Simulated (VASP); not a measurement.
# Te2Mo in VASP: single point with HSE06

Aim: the single point of Te2Mo with HSE06.

Everything below comes from runs of VASP 6.6.1. Logs are shortened: lines on timing, memory, paths and dates and some standing lists are left out, and cuts for length are marked.

**1. The cell of the first run**

The cell holds a slab with vacuum, 3 atoms: a = 3.523 Å, b = 3.523 Å, c = 24.700 Å, α = 90.00°, β = 90.00°, γ = 120.00°.

**2. Single point, HSE06**

Input file POSCAR:

```
Te2Mo
1.0
    3.5231397407      0.0000000000      0.0000000000
   -1.7615698703      3.0511285165      0.0000000000
    0.0000000000      0.0000000000     24.7000000000
Te Mo
2 1
Direct
    0.6666666667      0.3333333333      0.3070171657
    0.6666666667      0.3333333333      0.4517492335
    0.3333333333      0.6666666667      0.3793455405
```

Input file INCAR.step1:

```
PREC = Accurate ; ENCUT = 400
EDIFF = 1E-5 ; ISMEAR = 0
SIGMA = 0.04 ; LREAL = False
LASPH = True ; NELM = 120
ALGO = Normal ; ISIF = 2
LWAVE = True ; LCHARG = False
LDIPOL = True ; IDIPOL = 3
DIPOL = 0.5 0.5 0.379 ; GGA = PE
NBANDS = 20 ; GGA_COMPAT = False
NELMDL = -8
```

Input file INCAR.step2:

```
PREC = Accurate ; ENCUT = 400
EDIFF = 1E-6 ; ISMEAR = 0
SIGMA = 0.04 ; LREAL = False
LASPH = True ; NELM = 120
ALGO = Normal ; ISIF = 2
LWAVE = False ; LCHARG = False
LDIPOL = True ; IDIPOL = 3
DIPOL = 0.5 0.5 0.379 ; GGA = PE
LHFCALC = True ; HFSCREEN = 0.2079
PRECFOCK = Normal ; ISTART = 1
NBANDS = 20 ; GGA_COMPAT = False
```

Input file KPOINTS:

```
Automatic mesh
0
Gamma
  6 6 1
```

Potentials or basis: VASP PAW PBE potentials, release 64 (Te, Mo_sv).

On the command line:

```sh
$ cat potpaw_PBE.64/Te/POTCAR potpaw_PBE.64/Mo_sv/POTCAR > POTCAR
$ cp INCAR.step1 INCAR
$ mpirun -np 1 vasp_std > vasp.out
$ cp INCAR.step2 INCAR
$ mpirun -np 1 vasp_std > vasp.out
```

OUTCAR:

```text
PREC = Accurate
   ENCUT = 400
   EDIFF = 1E-6
   ISMEAR = 0
   LREAL = False
   LASPH = True
   NELM = 120
   ISIF = 2
   GGA = PE
   LHFCALC = True
   HFSCREEN = 0.2079
   PRECFOCK = Normal
   ISTART = 1

 ion  position               nearest neighbor table
   1  0.667  0.333  0.307-   3 2.71   3 2.71   3 2.71   2 3.57
   2  0.667  0.333  0.452-   3 2.71   3 2.71   3 2.71   1 3.57
   3  0.333  0.667  0.379-   1 2.71   1 2.71   1 2.71   2 2.71   2 2.71   2 2.71

  LATTYP: Found a hexagonal cell.
 ALAT       =     3.5231397407
 C/A-ratio  =     7.0107920258

  Lattice vectors:

 A1 = (   3.5231397407,   0.0000000000,   0.0000000000)
 A2 = (  -1.7615698703,   3.0511285165,   0.0000000000)
 A3 = (   0.0000000000,   0.0000000000,  24.7000000000)

Analysis of symmetry for initial positions (statically):
=====================================================================
 Subroutine PRICEL returns:
 Original cell was already a primitive cell.

 Routine SETGRP: Setting up the symmetry group for a
 hexagonal supercell.

 Subroutine GETGRP returns: Found  6 space group operations
 (whereof  6 operations were pure point group operations)
 out of a pool of 24 trial point group operations.

The static configuration has the point symmetry C_3v.

Analysis of symmetry for dynamics (positions and initial velocities):
=====================================================================
 Subroutine PRICEL returns:
 Original cell was already a primitive cell.

 Routine SETGRP: Setting up the symmetry group for a
 hexagonal supercell.

 Subroutine GETGRP returns: Found  6 space group operations
 (whereof  6 operations were pure point group operations)
 out of a pool of 24 trial point group operations.

The dynamic configuration has the point symmetry C_3v.

 Subroutine INISYM returns: Found  6 space group operations
 (whereof  6 operations are pure point group operations),
 and found     1 'primitive' translations

----------------------------------------------------------------------------------------

                                     Primitive cell

  volume of cell :     265.5139

  direct lattice vectors                    reciprocal lattice vectors
     3.523139741  0.000000000  0.000000000     0.283837734  0.163873792  0.000000000
    -1.761569870  3.051128516  0.000000000     0.000000000  0.327747584  0.000000000
     0.000000000  0.000000000 24.700000000     0.000000000  0.000000000  0.040485830

  length of vectors
     3.523139741  3.523139741 24.700000000     0.327747584  0.327747584  0.040485830

  position of ions in fractional coordinates (direct lattice)
     0.666666667  0.333333333  0.307017166
     0.666666667  0.333333333  0.451749234
     0.333333333  0.666666667  0.379345540

  ion indices of the primitive-cell ions
   primitive index   ion index
                 1           1
                 2           2
                 3           3

----------------------------------------------------------------------------------------

 KPOINTS: Automatic mesh

Automatic generation of k-mesh.
 Grid dimensions read from file:
 generate k-points for:    6    6    1

 Generating k-lattice:

  Cartesian coordinates                     Fractional coordinates (reciprocal lattice)
     0.047306289  0.027312299  0.000000000     0.166666667  0.000000000  0.000000000
     0.000000000  0.054624597  0.000000000     0.000000000  0.166666667  0.000000000
     0.000000000  0.000000000  0.040485830     0.000000000  0.000000000  1.000000000

  Length of vectors
     0.054624597  0.054624597  0.040485830

  Shift w.r.t. Gamma in fractional coordinates (k-lattice)
     0.000000000  0.000000000  0.000000000

 Subroutine IBZKPT returns following result:
 ===========================================

 Found      7 irreducible k-points:

 Following reciprocal coordinates:
            Coordinates               Weight
  0.000000  0.000000  0.000000      1.000000
  0.166667  0.000000  0.000000      6.000000
  0.333333  0.000000  0.000000      6.000000
  0.500000  0.000000  0.000000      3.000000
  0.166667  0.166667  0.000000      6.000000
  0.333333  0.166667  0.000000     12.000000
  0.333333  0.333333  0.000000      2.000000
   k-points           NKPTS =      7   k-points in BZ     NKDIM =     36   number of bands    NBANDS=     20
   number of dos      NEDOS =    301   number of ions     NIONS =      3
   total plane-waves  NPLWV =  93312
   dimension x,y,z NGX =    24 NGY =   24 NGZ =  162
   dimension x,y,z NGXF=    48 NGYF=   48 NGZF=  324
   ions per type =               2   1
   NGX,Y,Z   is equivalent  to a cutoff of  11.32, 11.32, 10.90 a.u.
   NGXF,Y,Z  is equivalent  to a cutoff of  22.65, 22.65, 21.81 a.u.
 SYSTEM =  unknown system
   PREC   = accura    normal or accurate (medium, high low for compatibility)
   ISTART =      1    job   : 0-new  1-cont  2-samecut
   ICHARG =      0    charge: 1-file 2-atom 10-const
   ISPIN  =      1    spin polarized calculation?
   LNONCOLLINEAR =      F non collinear calculations
   LSORBIT =      F    spin-orbit coupling
   LASPH  =      T    aspherical Exc in radial PAW
   ENCUT  =  400.0 eV  29.40 Ry    5.42 a.u.   5.75  5.75 40.28*2*pi/ulx,y,z
   NELM   =    120;   NELMIN=  2; NELMDL=  0     # of ELM steps
   EDIFF  = 0.1E-05   stopping-criterion for ELM
   LREAL  =      F    real-space projection
   EDIFFG = 0.1E-04   stopping-criterion for IOM
   NSW    =      0    number of steps for IOM
   IBRION =     -1    ionic relax: 0-MD 1-quasi-New 2-CG
   NFREE  =      0    steps in history (QN), initial steepest desc. (CG)
   ISIF   =      2    stress and relaxation
   ISYM   =      3    0-nonsym 1-usesym 2-fastsym
   POTIM  = 0.5000    time-step for ionic-motion
   TEBEG  =    0.0;   TEEND  =   0.0 temperature during run
   PSTRESS=    0.0 pullay stress
   NELECT =      26.0000    total number of electrons
   NUPDOWN=      -1.0000    fix difference up-down
   EMIN   =  10.00;   EMAX   =-10.00  energy-range for DOS
   EFERMI =   0.00;   METHOD = LEGACY
   ISMEAR =     0;   SIGMA  =   0.04  broadening in eV -4-tet -1-fermi 0-gaus
   EFERMI_NEDOS =   21; number of points for ismear=-14 and -15
   IALGO  =     38    algorithm
   IMIX   =      1    mixing-type and parameters
     AMIX     =   0.40;   BMIX     =  1.00
     AMIX_MAG =   1.60;   BMIX_MAG =  1.00
  volume/ion in A,a.u.               =      88.50       597.26
  Fermi-wavevector in a.u.,A,eV,Ry     =   0.754577  1.425944  7.746971  0.569386
  Thomas-Fermi vector in A             =   1.852276
   LORBIT       =      0    0 simple, 1 ext, 2 COOP (PROOUT), +10 PAW based schemes
   GGA     = PE    functional components
   LHFCALC =     T    Hartree Fock is set to
   PRECFOCK=normal    Normal, Fast or Accurate (Low or Medium for compatibility)
   ENCUT4O =  -1.0   cutoff for four orbital integrals eV
   NKREDX  =     1    reduce k-point grid by
   NKREDY  =     1    reduce k-point grid by
   NKREDZ  =     1    reduce k-point grid by
   AEXX    =    0.2500 exact exchange contribution
   HFSCREEN=    0.2079 screening length (either q_TF or 0.3 A-1)
   HFSCREENC=   0.2079 screening length for correlation (either q_TF or 0.3 A-1)
   ENCUTFOCK=  -1.0 apply spherical cutoff to Coloumb kernel
   IVDW    =     0    specifies the selected vdW correction
   LEPSILON=     F    determine dielectric tensor
   LRPA    =     F    only Hartree local field effects (RPA)
 non-spin polarized calculation
 Gauss-broadening in eV      SIGMA  =   0.04
  energy-cutoff  :      400.00
  volume of cell :      265.51
 maximum number of plane-waves:      4840
 NGX is ok and might be reduce to    24
  NGX = 18; NGY = 18; NGZ =126

 number of electron      26.0000006 magnetization

 dipolmoment           0.000000      0.000000     -0.000145 electrons x Angstroem

 Free energy of the ion-electron system (eV)
  ---------------------------------------------------
  ext. energy  EPLUGINS =         0.00000000
  ---------------------------------------------------
  free energy    TOTEN  =       -21.81628576 eV

  energy without entropy =      -21.81628576  energy(sigma->0) =      -21.81628576

 E-fermi :  -1.3051     XC(G=0):  -2.8740

 val. band max:       -1.5864182343   @ k =   0.3333   0.3333   0.0000
 cond. band min:      -0.0418783202   @ k =   0.3333   0.3333   0.0000
 fundamental gap:      1.5445399141
 Fermi energy:        -1.3050607199

 k-point     1 :       0.0000    0.0000    0.0000
  band No.  band energies     occupation
      1     -66.2813      2.00000
      2     -39.0398      2.00000
      3     -38.8915      2.00000
      4     -38.8915      2.00000
      5     -15.5720      2.00000
      6     -14.4439      2.00000
[... 12 lines left out ...]
     19       3.2863      0.00000
     20       3.8473      0.00000

 k-point     2 :       0.1667    0.0000    0.0000
  band No.  band energies     occupation
      1     -66.2780      2.00000
      2     -39.0311      2.00000
      3     -38.9361      2.00000
      4     -38.9024      2.00000
      5     -15.1497      2.00000
      6     -14.1596      2.00000
[... 12 lines left out ...]
     19       3.7561      0.00000
     20       4.3080      0.00000

 k-point     3 :       0.3333    0.0000    0.0000
  band No.  band energies     occupation
      1     -66.2713      2.00000
      2     -39.0241      2.00000
      3     -39.0132      2.00000
      4     -38.9242      2.00000
      5     -14.0788      2.00000
      6     -13.4510      2.00000
[... 12 lines left out ...]
     19       4.9460      0.00000
     20       5.0217      0.00000

 k-point     4 :       0.5000    0.0000    0.0000
  band No.  band energies     occupation
      1     -66.2680      2.00000
      2     -39.0678      2.00000
      3     -39.0040      2.00000
      4     -38.9351      2.00000
      5     -13.3130      2.00000
      6     -12.9750      2.00000
[... 12 lines left out ...]
     19       5.0295      0.00000
     20       5.7305      0.00000

 k-point     5 :       0.1667    0.1667    0.0000
  band No.  band energies     occupation
      1     -66.2730      2.00000
      2     -39.0177      2.00000
      3     -38.9941      2.00000
      4     -38.9267      2.00000
      5     -14.3934      2.00000
      6     -13.6534      2.00000
[... 12 lines left out ...]
     19       4.6539      0.00000
     20       5.1794      0.00000

 k-point     6 :       0.3333    0.1667    0.0000
  band No.  band energies     occupation
      1     -66.2680      2.00000
      2     -39.0454      2.00000
      3     -39.0042      2.00000
      4     -38.9571      2.00000
      5     -13.3680      2.00000
      6     -12.9876      2.00000
[... 12 lines left out ...]
     19       5.8525      0.00000
     20       5.8673      0.00000

 k-point     7 :       0.3333    0.3333    0.0000
  band No.  band energies     occupation
      1     -66.2664      2.00000
      2     -39.0187      2.00000
      3     -39.0104      2.00000
      4     -38.9998      2.00000
      5     -12.9666      2.00000
      6     -12.7157      2.00000
[... 12 lines left out ...]
     19       4.3344      0.00000
     20       6.4601      0.00000

------------------------ aborting loop because EDIFF is reached ----------------------------------------

 vacuum level on the upper side and lower side of the slab       (xc-potential included)         0.001         0.003

  FORCE on cell =-STRESS in cart. coord.  units (eV):
  Direction    XX          YY          ZZ          XY          YZ          ZX
  --------------------------------------------------------------------------------------
  -------------------------------------------------------------------------------------
  Total       -0.5329004     -0.5329004     -0.3698890     -0.0000000      0.0000000     -0.0000000
  in kB       -3.2156540     -3.2156540     -2.2320025     -0.0000000      0.0000000     -0.0000000
  external PRESSURE =      -2.8877702 kB  Pullay stress =       0.0000000 kB

 VOLUME and BASIS-vectors are now :
 -----------------------------------------------------------------------------
  energy-cutoff  :      400.00
  volume of cell :      265.51
      direct lattice vectors                 reciprocal lattice vectors
     3.523139741  0.000000000  0.000000000     0.283837734  0.163873792  0.000000000
    -1.761569870  3.051128516  0.000000000     0.000000000  0.327747584  0.000000000
     0.000000000  0.000000000 24.700000000     0.000000000  0.000000000  0.040485830

 POSITION                                       TOTAL-FORCE (eV/Angst)
 -----------------------------------------------------------------------------------
      1.76157      1.01704      7.58332        -0.000000      0.000000      0.071209
      1.76157      1.01704     11.15821        -0.000000      0.000000     -0.093578
     -0.00000      2.03409      9.36983         0.000000     -0.000000      0.022369
 -----------------------------------------------------------------------------------
    total drift:                                0.000008     -0.000005      0.000310

  FREE ENERGIE OF THE ION-ELECTRON SYSTEM (eV)
  ---------------------------------------------------
  free  energy   TOTEN  =       -21.8162857641 eV

  energy  without entropy=      -21.8162857641  energy(sigma->0) =      -21.81628576

 vacuum level on the upper side and lower side of the slab         3.636         3.638
```

It took 18 min on 1 thread of AMD EPYC 7R43 (Zen 3), shared host; peak memory 0.4 GiB.

Results:

| Item | Value |
| --- | --- |
| Free energy | -21.8163 eV |
| Largest force | 0.094 eV/Å |
| Band gap on the k mesh | 1.54 eV |

Forces in eV/Å, atoms in the order of the input:
```
Te   0.000  0.000  0.071
Te   0.000  0.000 -0.094
Mo   0.000  0.000  0.022
```

Caveat: the PAW data sets were made with another functional, which shifts forces and pressure a little; spin-orbit coupling is left out, which moves the levels of the heavy elements.
